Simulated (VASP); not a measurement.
# AlCr2C (P6_3/mmc) in VASP: further runs

AlCr2C is run at these levels: PBEsol; tasks: single point, relaxation of cell and atoms.

Everything below comes from runs of VASP 6.6.1. Logs are shortened: lines on timing, memory, paths and dates and some standing lists are left out, and cuts for length are marked.

## 1. The cell of the first run

The structure is hexagonal, space group P6_3/mmc (No. 194). Conventional cell: a = 2.813 Å, b = 2.813 Å, c = 12.593 Å, α = 90.00°, β = 90.00°, γ = 120.00°. Within 3.6 Å of Al (site symmetry -6m2) lie 6 Cr at 2.64 Å and 6 Al at 2.81 Å and 6 C at 3.54 Å. Within 2.7 Å of Cr (site symmetry 3m) lie 3 C at 1.94 Å and 3 Al at 2.64 Å and 3 Cr at 2.67 Å. C (site symmetry -3m) has 6 Cr at 1.94 Å within 2.6 Å.

## 2. Single point, PBEsol

File INCAR:

```
PREC     = Accurate       # precision mode
ENCUT    = 520            # plane-wave cutoff, eV
EDIFF    = 1E-7           # SCF threshold, eV
ISMEAR   = 0              # smearing method
SIGMA    = 0.1            # smearing width, eV
LREAL    = False          # projectors in reciprocal space
LASPH    = True           # aspherical terms in the spheres
NELM     = 80             # most SCF steps
ALGO     = Normal         # electronic algorithm
ISIF     = 2              # what is computed and relaxed
LWAVE    = False          # write WAVECAR
LCHARG   = False          # write CHGCAR
GGA      = PS             # functional
NBANDS   = 41             # bands
```

File KPOINTS:

```
regular mesh
0
Gamma
  15 15 4
```

File POSCAR:

```
AlCr2C
1.0
    2.8130321194      0.0000000000      0.0000000000
   -1.4065160597      2.4361572771      0.0000000000
    0.0000000000      0.0000000000     12.5928574814
Al Cr C
2 4 2
Direct
    0.6666666667      0.3333333333      0.2500000000
    0.3333333333      0.6666666667      0.7500000000
    0.3333333333      0.6666666667      0.4157001892
    0.6666666667      0.3333333333      0.9157001892
    0.6666666667      0.3333333333      0.5842998108
    0.3333333333      0.6666666667      0.0842998108
    0.0000000000      0.0000000000      0.5000000000
    0.0000000000      0.0000000000      0.0000000000
```

Potentials or basis: VASP PAW PBE potentials, release 64 (Al, Cr_pv, C).

On the command line:

```sh
> cat potpaw_PBE.64/Al/POTCAR potpaw_PBE.64/Cr_pv/POTCAR potpaw_PBE.64/C/POTCAR > POTCAR
> mpirun -np 1 vasp_std > vasp.out
```

OUTCAR:

```text
PREC = Accurate
   ENCUT = 520
   EDIFF = 1E-7
   ISMEAR = 0
   LREAL = False
   LASPH = True
   NELM = 80
   ISIF = 2
   GGA = PS

 ion  position               nearest neighbor table
   1  0.667  0.333  0.250-   3 2.64   6 2.64   3 2.64   6 2.64   3 2.64   6 2.64
   2  0.333  0.667  0.750-   4 2.64   5 2.64   4 2.64   5 2.64   4 2.64   5 2.64
   3  0.333  0.667  0.416-   7 1.94   7 1.94   7 1.94   1 2.64   1 2.64   1 2.64   5 2.67   5 2.67
                             5 2.67
   4  0.667  0.333  0.916-   8 1.94   8 1.94   8 1.94   2 2.64   2 2.64   2 2.64   6 2.67   6 2.67
                             6 2.67
   5  0.667  0.333  0.584-   7 1.94   7 1.94   7 1.94   2 2.64   2 2.64   2 2.64   3 2.67   3 2.67
                             3 2.67
   6  0.333  0.667  0.084-   8 1.94   8 1.94   8 1.94   1 2.64   1 2.64   1 2.64   4 2.67   4 2.67
                             4 2.67
   7  0.000  0.000  0.500-   3 1.94   5 1.94   5 1.94   3 1.94   5 1.94   3 1.94
   8  0.000  0.000  0.000-   4 1.94   6 1.94   4 1.94   6 1.94   4 1.94   6 1.94

  LATTYP: Found a hexagonal cell.
 ALAT       =     2.8130321194
 C/A-ratio  =     4.4766134715

  Lattice vectors:

 A1 = (   2.8130321194,   0.0000000000,   0.0000000000)
 A2 = (  -1.4065160597,   2.4361572771,   0.0000000000)
 A3 = (   0.0000000000,   0.0000000000,  12.5928574814)

Analysis of symmetry for initial positions (statically):
=====================================================================
 Subroutine PRICEL returns:
 Original cell was already a primitive cell.

 Routine SETGRP: Setting up the symmetry group for a
 hexagonal supercell.

 Subroutine GETGRP returns: Found 24 space group operations
 (whereof 12 operations were pure point group operations)
 out of a pool of 24 trial point group operations.

The static configuration has the point symmetry D_3d.
 The point group associated with its full space group is D_6h.

Analysis of symmetry for dynamics (positions and initial velocities):
=====================================================================
 Subroutine PRICEL returns:
 Original cell was already a primitive cell.

 Routine SETGRP: Setting up the symmetry group for a
 hexagonal supercell.

 Subroutine GETGRP returns: Found 24 space group operations
 (whereof 12 operations were pure point group operations)
 out of a pool of 24 trial point group operations.

The dynamic configuration has the point symmetry D_3d.
 The point group associated with its full space group is D_6h.

 Subroutine INISYM returns: Found 24 space group operations
 (whereof 12 operations are pure point group operations),
 and found     1 'primitive' translations

----------------------------------------------------------------------------------------

                                     Primitive cell

  volume of cell :      86.2987

  direct lattice vectors                    reciprocal lattice vectors
     2.813032119  0.000000000  0.000000000     0.355488298  0.205241264  0.000000000
    -1.406516060  2.436157277  0.000000000     0.000000000  0.410482529  0.000000000
     0.000000000  0.000000000 12.592857481     0.000000000  0.000000000  0.079410094

  length of vectors
     2.813032119  2.813032119 12.592857481     0.410482529  0.410482529  0.079410094

  position of ions in fractional coordinates (direct lattice)
     0.666666667  0.333333333  0.250000000
     0.333333333  0.666666667  0.750000000
     0.333333333  0.666666667  0.415700189
     0.666666667  0.333333333  0.915700189
     0.666666667  0.333333333  0.584299811
     0.333333333  0.666666667  0.084299811
     0.000000000  0.000000000  0.500000000
     0.000000000  0.000000000  0.000000000

  ion indices of the primitive-cell ions
   primitive index   ion index
                 1           1
                 2           2
                 3           3
                 4           4
                 5           5
                 6           6
                 7           7
                 8           8

----------------------------------------------------------------------------------------

 KPOINTS: regular mesh

Automatic generation of k-mesh.
 Grid dimensions read from file:
 generate k-points for:   15   15    4

 Generating k-lattice:

  Cartesian coordinates                     Fractional coordinates (reciprocal lattice)
     0.023699220  0.013682751  0.000000000     0.066666667  0.000000000  0.000000000
     0.000000000  0.027365502  0.000000000     0.000000000  0.066666667  0.000000000
     0.000000000  0.000000000  0.019852524     0.000000000  0.000000000  0.250000000

  Length of vectors
     0.027365502  0.027365502  0.019852524

  Shift w.r.t. Gamma in fractional coordinates (k-lattice)
     0.000000000  0.000000000  0.000000000

 Subroutine IBZKPT returns following result:
 ===========================================

 Found     81 irreducible k-points:

 Following reciprocal coordinates:
            Coordinates               Weight
  0.000000  0.000000  0.000000      1.000000
  0.066667  0.000000  0.000000      6.000000
  0.133333  0.000000  0.000000      6.000000
  0.200000 -0.000000  0.000000      6.000000
  0.266667  0.000000  0.000000      6.000000
  0.333333  0.000000  0.000000      6.000000
[... 16 lines left out ...]
  0.333333  0.200000  0.000000     12.000000
  0.400000  0.200000  0.000000      6.000000
 [... further k-points ...]
   k-points           NKPTS =     81   k-points in BZ     NKDIM =     81   number of bands    NBANDS=     41
   number of dos      NEDOS =    301   number of ions     NIONS =      8
   total plane-waves  NPLWV =  55296
   dimension x,y,z NGX =    24 NGY =   24 NGZ =   96
   dimension x,y,z NGXF=    48 NGYF=   48 NGZF=  192
   ions per type =               2   4   2
   NGX,Y,Z   is equivalent  to a cutoff of  14.18, 14.18, 12.67 a.u.
   NGXF,Y,Z  is equivalent  to a cutoff of  28.37, 28.37, 25.35 a.u.
 SYSTEM =  unknown system
   PREC   = accura    normal or accurate (medium, high low for compatibility)
   ISTART =      0    job   : 0-new  1-cont  2-samecut
   ICHARG =      2    charge: 1-file 2-atom 10-const
   ISPIN  =      1    spin polarized calculation?
   LNONCOLLINEAR =      F non collinear calculations
   LSORBIT =      F    spin-orbit coupling
   LASPH  =      T    aspherical Exc in radial PAW
   ENCUT  =  520.0 eV  38.22 Ry    6.18 a.u.   5.23  5.23 23.41*2*pi/ulx,y,z
   NELM   =     80;   NELMIN=  2; NELMDL= -5     # of ELM steps
   EDIFF  = 0.1E-06   stopping-criterion for ELM
   LREAL  =      F    real-space projection
   EDIFFG = 0.1E-05   stopping-criterion for IOM
   NSW    =      0    number of steps for IOM
   IBRION =     -1    ionic relax: 0-MD 1-quasi-New 2-CG
   NFREE  =      0    steps in history (QN), initial steepest desc. (CG)
   ISIF   =      2    stress and relaxation
   ISYM   =      2    0-nonsym 1-usesym 2-fastsym
   POTIM  = 0.5000    time-step for ionic-motion
   TEBEG  =    0.0;   TEEND  =   0.0 temperature during run
   PSTRESS=    0.0 pullay stress
   NELECT =      62.0000    total number of electrons
   NUPDOWN=      -1.0000    fix difference up-down
   EMIN   =  10.00;   EMAX   =-10.00  energy-range for DOS
   EFERMI =   0.00;   METHOD = LEGACY
   ISMEAR =     0;   SIGMA  =   0.10  broadening in eV -4-tet -1-fermi 0-gaus
   EFERMI_NEDOS =   21; number of points for ismear=-14 and -15
   IALGO  =     38    algorithm
   IMIX   =      4    mixing-type and parameters
     AMIX     =   0.40;   BMIX     =  1.00
     AMIX_MAG =   1.60;   BMIX_MAG =  1.00
  volume/ion in A,a.u.               =      10.79        72.80
  Fermi-wavevector in a.u.,A,eV,Ry     =   1.466236  2.770785 29.250469  2.149849
  Thomas-Fermi vector in A             =   2.581998
   LORBIT       =      0    0 simple, 1 ext, 2 COOP (PROOUT), +10 PAW based schemes
   GGA     = PS    functional components
   LHFCALC =     F    Hartree Fock is set to
   AEXX    =    0.0000 exact exchange contribution
   IVDW    =     0    specifies the selected vdW correction
   LEPSILON=     F    determine dielectric tensor
   LRPA    =     F    only Hartree local field effects (RPA)
 non-spin polarized calculation
 Gauss-broadening in eV      SIGMA  =   0.10
  energy-cutoff  :      520.00
  volume of cell :       86.30
 maximum number of plane-waves:      2347
 NGX is ok and might be reduce to    24
   NGX = 11   NGY = 11   NGZ = 47

 number of electron      61.9999992 magnetization

 Free energy of the ion-electron system (eV)
  ---------------------------------------------------
  ext. energy  EPLUGINS =         0.00000000
  ---------------------------------------------------
  free energy    TOTEN  =       -70.27294088 eV

  energy without entropy =      -70.24124804  energy(sigma->0) =      -70.25709446

 E-fermi :  10.1976     XC(G=0): -12.7215

 val. band max:       10.1971050239   @ k =   0.2000   0.0667   0.0000
 cond. band min:      10.1982412769   @ k =   0.4000   0.0667   0.5000
 fundamental gap:      0.0011362530
 Fermi energy:        10.1976075690

 k-point     1 :       0.0000    0.0000    0.0000
  band No.  band energies     occupation
      1     -33.0815      2.00000
      2     -33.0799      2.00000
      3     -32.8344      2.00000
      4     -32.8344      2.00000
      5     -32.8344      2.00000
      6     -32.8344      2.00000
[... 33 lines left out ...]
     40      13.6939      0.00000
     41      15.3364      0.00000

 k-point     2 :       0.0667    0.0000    0.0000
  band No.  band energies     occupation
      1     -33.0784      2.00000
      2     -33.0769      2.00000
      3     -32.8511      2.00000
      4     -32.8510      2.00000
      5     -32.8393      2.00000
      6     -32.8392      2.00000
[... 957 lines left out ...]
     40      12.8844      0.00000
     41      13.3389      0.00000

 k-point    24 :       0.4000    0.2000    0.0000
  band No.  band energies     occupation
      1     -33.1407      2.00000
      2     -33.1405      2.00000
      3     -33.0916      2.00000
      4     -33.0914      2.00000
      5     -33.0043      2.00000
      6     -33.0041      2.00000
[... 33 lines left out ...]
     40      12.8127      0.00000
     41      13.4754      0.00000

 [... further k-points ...]

------------------------ aborting loop because EDIFF is reached ----------------------------------------

  FORCE on cell =-STRESS in cart. coord.  units (eV):
  Direction    XX          YY          ZZ          XY          YZ          ZX
  --------------------------------------------------------------------------------------
  -------------------------------------------------------------------------------------
  Total        0.0980729      0.0980729      0.0183967      0.0000000      0.0000000      0.0000000
  in kB        1.8207701      1.8207701      0.3415442      0.0000000      0.0000000      0.0000000
  external PRESSURE =       1.3276948 kB  Pullay stress =       0.0000000 kB

 VOLUME and BASIS-vectors are now :
 -----------------------------------------------------------------------------
  energy-cutoff  :      520.00
  volume of cell :       86.30
      direct lattice vectors                 reciprocal lattice vectors
     2.813032119  0.000000000  0.000000000     0.355488298  0.205241264  0.000000000
    -1.406516060  2.436157277  0.000000000     0.000000000  0.410482529  0.000000000
     0.000000000  0.000000000 12.592857481     0.000000000  0.000000000  0.079410094

 POSITION                                       TOTAL-FORCE (eV/Angst)
 -----------------------------------------------------------------------------------
      1.40652      0.81205      3.14821         0.000000      0.000000     -0.000000
     -0.00000      1.62410      9.44464        -0.000000      0.000000     -0.000000
     -0.00000      1.62410      5.23485        -0.000000     -0.000000     -0.031199
      1.40652      0.81205     11.53128        -0.000000      0.000000     -0.031199
      1.40652      0.81205      7.35800         0.000000     -0.000000      0.031199
     -0.00000      1.62410      1.06158         0.000000      0.000000      0.031199
      0.00000      0.00000      6.29643        -0.000000      0.000000     -0.000000
      0.00000      0.00000      0.00000        -0.000000      0.000000     -0.000000
 -----------------------------------------------------------------------------------
    total drift:                               -0.000000      0.000000     -0.000000

  FREE ENERGIE OF THE ION-ELECTRON SYSTEM (eV)
  ---------------------------------------------------
  free  energy   TOTEN  =       -70.2729408776 eV

  energy  without entropy=      -70.2412480424  energy(sigma->0) =      -70.25709446
```

Run time: 13 min. Hardware: 1 thread of Intel Xeon 8259CL, shared host; peak memory 0.38 GiB.

Results:

```yaml
Free_energy: -70.2729 eV
Pressure: 0.1 GPa
Largest_force: 0.031 eV/Å
Band_gap_on_the_k_mesh: zero (bands 31 and 32 overlap by 0.86 eV)
```

Forces on the atoms (eV/Å):
```
Al   0.000  0.000  0.000
Al   0.000  0.000  0.000
Cr   0.000  0.000 -0.031
Cr   0.000  0.000 -0.031
Cr   0.000  0.000  0.031
Cr   0.000  0.000  0.031
C    0.000  0.000  0.000
C    0.000  0.000  0.000
```

Stress tensor (GPa, compression positive):
```
0.18 0.00 0.00
0.00 0.18 0.00
0.00 0.00 0.03
```

Levels at points of the mesh, in eV from the Fermi level:
```csv
k point,band 28,band 29,band 30,band 31,band 32,band 33,band 34,band 35
"(0.00, 0.00, 0.00)",-1.12,-1.11,-1.11,-0.22,-0.22,-0.19,-0.19,0.62
"(0.00, 0.00, 0.50)",-1.12,-1.12,-1.12,-0.21,-0.21,-0.21,-0.21,0.64
```

Caveat: the PAW data sets were made with another functional, which shifts forces and pressure a little; the run has no spin polarisation.

## 3. Relaxation of cell and atoms, PBEsol

This run uses another cell than the first one, of 10.89 Å³/atom.

File INCAR:

```
PREC     = Accurate       # precision mode
ENCUT    = 600            # plane-wave cutoff, eV
EDIFF    = 1E-6           # SCF threshold, eV
ISMEAR   = 0              # smearing method
SIGMA    = 0.1            # smearing width, eV
LREAL    = F              # projectors in reciprocal space
LASPH    = T              # aspherical terms in the spheres
NELM     = 100            # most SCF steps
ALGO     = Normal         # electronic algorithm
ISIF     = 3              # what is computed and relaxed
LWAVE    = F              # write WAVECAR
LCHARG   = F              # write CHGCAR
GGA      = PS             # functional
IBRION   = 2              # ionic algorithm
NSW      = 100            # ionic steps
EDIFFG   = -0.002         # ionic threshold
LUSENCCL = F
```

File KPOINTS:

```
Automatic mesh
0
Gamma
  15 15 4
```

File POSCAR:

```
AlCr2C
1.0
    2.8251010646      0.0000000000      0.0000000000
   -1.4125505323      2.4466092902      0.0000000000
    0.0000000000      0.0000000000     12.6013736800
Al Cr C
2 4 2
Direct
    0.6666666700      0.3333333300      0.2500000000
    0.3333333300      0.6666666700      0.7500000000
    0.3333333300      0.6666666700      0.4149411600
    0.6666666700      0.3333333300      0.9149411600
    0.6666666700      0.3333333300      0.5850588400
    0.3333333300      0.6666666700      0.0850588400
    0.0000000000      0.0000000000      0.5000000000
    0.0000000000      0.0000000000      0.0000000000
```

Potentials or basis: VASP PAW PBE potentials, release 64 (Al, Cr_pv, C).

On the command line:

```sh
> cat potpaw_PBE.64/Al/POTCAR potpaw_PBE.64/Cr_pv/POTCAR potpaw_PBE.64/C/POTCAR > POTCAR
> mpirun -np 1 vasp_std > vasp.out
```

It took 26 min on 1 × NVIDIA H100 80GB with 1 thread of AMD EPYC 7R13 (Zen 3), shared host; peak memory 1.4 GiB.

Results (log left out):

```yaml
Free_energy: -70.2761 eV
Relaxed_volume: 10.78 Å³/atom
Relaxed_cell: a = 2.813 Å, b = 2.813 Å, c = 12.586 Å, α = 90.00°, β = 90.00°, γ = 120.00°
Space_group_after_relaxing_to_0.1_Å: P6_3/mmc (No. 194)
Energy_gained_by_relaxing: 1.6 meV/atom
Ionic_steps: 11
Pressure_after_relaxing: 0.0 GPa
Band_gap_on_the_k_mesh: zero (bands 31 and 32 overlap by 0.86 eV)
```

Step by step:
```csv
step,energy change (eV),largest force (eV/Å),pressure (GPa),volume (Å³)
1,0.0000,0.3088,-2.93,87.10
2,0.0204,0.4174,5.52,84.61
3,-0.0126,0.0442,0.18,86.14
4,-0.0126,0.0385,0.25,86.12
5,-0.0131,0.0022,0.06,86.23
6,-0.0132,0.0013,0.06,86.24
7,-0.0131,0.0130,0.02,86.28
8,-0.0132,0.0066,0.07,86.26
9,-0.0131,0.0092,-0.16,86.31
10,-0.0132,0.0007,0.02,86.27
11,-0.0132,0.0008,0.01,86.28
```

Final structure:
```xyz
8
Lattice="2.8134 0.0000 0.0000 -1.4067 2.4365 0.0000 0.0000 0.0000 12.5861" Properties=species:S:1:pos:R:3 pbc="T T T"
Al    1.4067    0.8122    3.1465
Al    0.0000    1.6243    9.4396
Cr    0.0000    1.6243    5.2308
Cr    1.4067    0.8122   11.5238
Cr    1.4067    0.8122    7.3553
Cr    0.0000    1.6243    1.0623
C     2.8134    0.0000    6.2931
C     2.8134    0.0000    0.0000
```

Levels at points of the mesh, in eV from the Fermi level:
| k point | band 28 | band 29 | band 30 | band 31 | band 32 | band 33 | band 34 | band 35 |
| --- | --- | --- | --- | --- | --- | --- | --- | --- |
| (0.00, 0.00, 0.00) | -1.12 | -1.11 | -1.11 | -0.22 | -0.22 | -0.19 | -0.19 | 0.61 |
| (0.00, 0.00, 0.50) | -1.12 | -1.12 | -1.12 | -0.21 | -0.21 | -0.21 | -0.21 | 0.64 |

Caveat: the PAW data sets were made with another functional, which shifts forces and pressure a little; the run has no spin polarisation. Spin polarisation is off, so any magnetic state and its effect on volume and gap are missing.
